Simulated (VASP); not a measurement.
Ti2Ge, 3 atoms in the cell. Symmetry: P6/mmm, No. 191, hexagonal system. The conventional cell has a = 4.493 Å, b = 4.493 Å, c = 2.712 Å, α = 90.00°, β = 90.00°, γ = 120.00°. Ti (site symmetry -6m2) has 5 Ti at 2.59 to 2.71 Å and 6 Ge at 2.93 Å within 3.4 Å. Ge (site symmetry 6/mmm) has 2 Ge at 2.71 Å and 12 Ti at 2.93 Å within 3.6 Å. 

```yaml
Program: VASP 6.6.1
Task: single point
Functional: PBE
Potentials_or_basis: VASP PAW PBE potentials, release 64 (Ti_sv, Ge_d)
Cutoff: 520 eV
k_mesh: 12 × 12 × 16
Occupations: gaussian, width 0.1 eV
Spin: no spin polarisation
Dipole_correction: no
Further_INCAR_settings: ALGO = Fast; EDIFF = 1e-06; NBANDS = 26
```

Potentials or basis: VASP PAW PBE potentials, release 64 (Ti_sv, Ge_d).

Command:

```sh
$ cat potpaw_PBE.64/Ti_sv/POTCAR potpaw_PBE.64/Ge_d/POTCAR > POTCAR
$ mpirun -np 1 vasp_std > vasp.out
```

Hardware: 1 thread of AMD EPYC 9R45 96-Core Processor (Zen 5) (shared host).

**Question.** How long does it take, and how much memory?

**Answer.** Run time: 6.5 min on 1 thread of AMD EPYC 9R45 96-Core Processor (Zen 5), with other jobs on the host, peak memory 0.28 GiB. Counts: scf iterations 47, k points 171.
